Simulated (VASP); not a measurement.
# Ti2SiC2O2 (an interface model) in VASP: single point with PBE+D4

Aim: the single point of Ti2SiC2O2 (an interface model) with PBE+D4.

Program: VASP 6.6.1. These are calculated values, not measurements. Logs are shortened: lines on timing, memory, paths and dates and some standing lists are left out, and cuts for length are marked.

### Step 1. The cell of the first run

The cell holds layers of an interface, 7 atoms: a = 3.066 Å, b = 3.066 Å, c = 22.600 Å, α = 90.00°, β = 90.00°, γ = 120.00°.

### Step 2. Single point, PBE+D4

Input file INCAR:

```
PREC = Accurate
ENCUT = 520
EDIFF = 1E-6
ISMEAR = 0
SIGMA = 0.04
LREAL = False
LASPH = True
NELM = 120
ALGO = Normal
ISIF = 2
LWAVE = False
LCHARG = False
LDIPOL = True
IDIPOL = 3
DIPOL = 0.5 0.5 0.503
GGA = PE
IVDW = 13
NBANDS = 33
GGA_COMPAT = False
NELMDL = -8
```

Input file KPOINTS:

```
Automatic mesh
0
Gamma
  12 12 1
```

Input file POSCAR:

```
Ti2SiC2O2
1.0
    3.0664177510      0.0000000000      0.0000000000
   -1.5332088755      2.6555956710      0.0000000000
    0.0000000000      0.0000000000     22.6000000000
Si C O Ti
1 2 2 2
Direct
    0.3333333333      0.6666666667      0.3358659516
    0.6666666667      0.3333333333      0.3354394833
    0.6666666667      0.3333333333      0.5692455522
    0.0000000000      0.0000000000      0.4727667239
    0.3333333333      0.6666666667      0.6656849020
    0.3333333333      0.6666666667      0.5120758886
    0.0000000000      0.0000000000      0.6266206136
```

Potentials or basis: VASP PAW PBE potentials, release 64 (Si, C, O, Ti_sv).

On the command line:

```bash
$ cat potpaw_PBE.64/Si/POTCAR potpaw_PBE.64/C/POTCAR potpaw_PBE.64/O/POTCAR potpaw_PBE.64/Ti_sv/POTCAR > POTCAR
$ mpirun -np 1 vasp_std > vasp.out
```

OUTCAR:

```text
PREC = Accurate
   ENCUT = 520
   EDIFF = 1E-6
   ISMEAR = 0
   LREAL = False
   LASPH = True
   NELM = 120
   ISIF = 2
   GGA = PE
   IVDW = 13
   NELMDL = -8

 ion  position               nearest neighbor table
   1  0.333  0.667  0.336-   2 1.77   2 1.77   2 1.77
   2  0.667  0.333  0.335-   1 1.77   1 1.77   1 1.77
   3  0.667  0.333  0.569-   6 2.19   6 2.19   6 2.19   7 2.19   7 2.19   7 2.19
   4  0.000  0.000  0.473-   6 1.98   6 1.98   6 1.98
   5  0.333  0.667  0.666-   7 1.98   7 1.98   7 1.98
   6  0.333  0.667  0.512-   4 1.98   4 1.98   4 1.98   3 2.19   3 2.19   3 2.19
   7  0.000  0.000  0.627-   5 1.98   5 1.98   5 1.98   3 2.19   3 2.19   3 2.19

  LATTYP: Found a hexagonal cell.
 ALAT       =     3.0664177510
 C/A-ratio  =     7.3701634399

  Lattice vectors:

 A1 = (   3.0664177510,   0.0000000000,   0.0000000000)
 A2 = (  -1.5332088755,   2.6555956710,   0.0000000000)
 A3 = (   0.0000000000,   0.0000000000,  22.6000000000)

Analysis of symmetry for initial positions (statically):
=====================================================================
 Subroutine PRICEL returns:
 Original cell was already a primitive cell.

 Routine SETGRP: Setting up the symmetry group for a
 hexagonal supercell.

 Subroutine GETGRP returns: Found  6 space group operations
 (whereof  6 operations were pure point group operations)
 out of a pool of 24 trial point group operations.

The static configuration has the point symmetry C_3v.

Analysis of symmetry for dynamics (positions and initial velocities):
=====================================================================
 Subroutine PRICEL returns:
 Original cell was already a primitive cell.

 Routine SETGRP: Setting up the symmetry group for a
 hexagonal supercell.

 Subroutine GETGRP returns: Found  6 space group operations
 (whereof  6 operations were pure point group operations)
 out of a pool of 24 trial point group operations.

The dynamic configuration has the point symmetry C_3v.

 Subroutine INISYM returns: Found  6 space group operations
 (whereof  6 operations are pure point group operations),
 and found     1 'primitive' translations

----------------------------------------------------------------------------------------

                                     Primitive cell

  volume of cell :     184.0355

  direct lattice vectors                    reciprocal lattice vectors
     3.066417751  0.000000000  0.000000000     0.326113427  0.188281675  0.000000000
    -1.533208875  2.655595671  0.000000000     0.000000000  0.376563349  0.000000000
     0.000000000  0.000000000 22.600000000     0.000000000  0.000000000  0.044247788

[... 103 lines left out ...]
   EFERMI_NEDOS =   21; number of points for ismear=-14 and -15
   IALGO  =     38    algorithm
   IMIX   =      4    mixing-type and parameters
     AMIX     =   0.40;   BMIX     =  1.00
     AMIX_MAG =   1.60;   BMIX_MAG =  1.00
  volume/ion in A,a.u.               =      26.29       177.42
  Fermi-wavevector in a.u.,A,eV,Ry     =   1.045975  1.976606 14.885643  1.094064
  Thomas-Fermi vector in A             =   2.180794
   LORBIT       =      0    0 simple, 1 ext, 2 COOP (PROOUT), +10 PAW based schemes
   GGA     = PE    functional components
   LHFCALC =     F    Hartree Fock is set to
   AEXX    =    0.0000 exact exchange contribution
   IVDW    =    13    specifies the selected vdW correction
   LEPSILON=     F    determine dielectric tensor
   LRPA    =     F    only Hartree local field effects (RPA)
 non-spin polarized calculation
 Gauss-broadening in eV      SIGMA  =   0.04
  energy-cutoff  :      520.00
  volume of cell :      184.04
 maximum number of plane-waves:      4992
 NGX is ok and might be reduce to    24
   NGX = 11   NGY = 11   NGZ = 85

 dipolmoment           0.000000      0.000000     -0.017894 electrons x Angstroem

 number of electron      47.9999994 magnetization

 dipolmoment           0.000000      0.000000      0.014154 electrons x Angstroem

 Free energy of the ion-electron system (eV)
  ---------------------------------------------------
  ext. energy  EPLUGINS =         0.00000000
  ---------------------------------------------------
  free energy    TOTEN  =       -59.02659852 eV

  energy without entropy =      -59.02602282  energy(sigma->0) =      -59.02631067

 E-fermi :   0.0521     XC(G=0):  -5.3698

 val. band max:        0.0306021648   @ k =   0.3333   0.3333   0.0000
 cond. band min:       0.0878372752   @ k =   0.5000  -0.0000   0.0000
 fundamental gap:      0.0572351104
 Fermi energy:         0.0520598383

 k-point     1 :       0.0000    0.0000    0.0000
  band No.  band energies     occupation
      1     -58.0880      2.00000
      2     -58.0608      2.00000
      3     -34.4304      2.00000
      4     -34.2419      2.00000
      5     -34.1421      2.00000
      6     -34.1421      2.00000
[... 673 lines left out ...]
     32       3.6489      0.00000
     33       3.6528      0.00000

------------------------ aborting loop because EDIFF is reached ----------------------------------------

 vacuum level on the upper side and lower side of the slab       (xc-potential included)         0.094        -0.169

  DFT-D4 for vdW energy calculation

  Edisp (eV):   -1.34959

  FORCE on cell =-STRESS in cart. coord.  units (eV):
  Direction    XX          YY          ZZ          XY          YZ          ZX
  --------------------------------------------------------------------------------------
  -------------------------------------------------------------------------------------
  Total      -1.28685    -1.28685     0.05452    -0.00000    -0.00000    -0.00000
  in kB     -11.20311   -11.20311     0.47467    -0.00000    -0.00000    -0.00000
  external pressure =       -7.31 kB  Pullay stress =        0.00 kB

 VOLUME and BASIS-vectors are now :
 -----------------------------------------------------------------------------
  energy-cutoff  :      520.00
  volume of cell :      184.04
      direct lattice vectors                 reciprocal lattice vectors
     3.066417751  0.000000000  0.000000000     0.326113427  0.188281675  0.000000000
    -1.533208875  2.655595671  0.000000000     0.000000000  0.376563349  0.000000000
     0.000000000  0.000000000 22.600000000     0.000000000  0.000000000  0.044247788

 POSITION                                       TOTAL-FORCE (eV/Angst)
 -----------------------------------------------------------------------------------
     -0.00000      1.77040      7.59057        -0.000000      0.000000     -0.001340
      1.53321      0.88520      7.58093        -0.000000      0.000000     -0.001887
      1.53321      0.88520     12.86495        -0.000000      0.000000     -0.002513
      0.00000      0.00000     10.68453         0.000000     -0.000000     -0.050580
     -0.00000      1.77040     15.04448        -0.000000      0.000000      0.043749
     -0.00000      1.77040     11.57292         0.000000      0.000000      0.040837
      0.00000      0.00000     14.16163        -0.000000      0.000000     -0.028267
 -----------------------------------------------------------------------------------
    total drift:                                0.000001     -0.000000     -0.001086

  FREE ENERGIE OF THE ION-ELECTRON SYSTEM (eV)
  ---------------------------------------------------
  free  energy   TOTEN  =       -60.3761875787 eV

  energy  without entropy=      -60.3756118763  energy(sigma->0) =      -60.37589973

 vacuum level on the upper side and lower side of the slab         5.394         5.082
```

Run time: 4.5 min. Hardware: 1 thread of Intel Xeon (Emerald Rapids), shared host; peak memory 0.36 GiB.

What came out:

```yaml
Free_energy: -60.3762 eV
Largest_force: 0.051 eV/Å
Band_gap_on_the_k_mesh: 0.06 eV (least direct gap 0.63 eV)
Dispersion_energy_per_atom: -0.193 eV
```

Forces on the atoms (eV/Å):
```
Si   0.000  0.000 -0.001
C    0.000  0.000 -0.002
C    0.000  0.000 -0.003
O    0.000  0.000 -0.051
O    0.000  0.000  0.044
Ti   0.000  0.000  0.041
Ti   0.000  0.000 -0.028
```

Levels at points of the mesh, in eV from the valence-band top:
```csv
k point,band 20,band 21,band 22,band 23,band 24,band 25,band 26,band 27,band 28,band 29
"(0.00, 0.00, 0.00)",-1.34,-1.29,-1.29,-0.41,-0.41,0.22,0.22,1.07,1.07,1.14
"(0.50, 0.00, 0.00)",-3.70,-2.83,-2.14,-1.97,-0.72,0.06,1.24,1.68,1.69,1.82
```
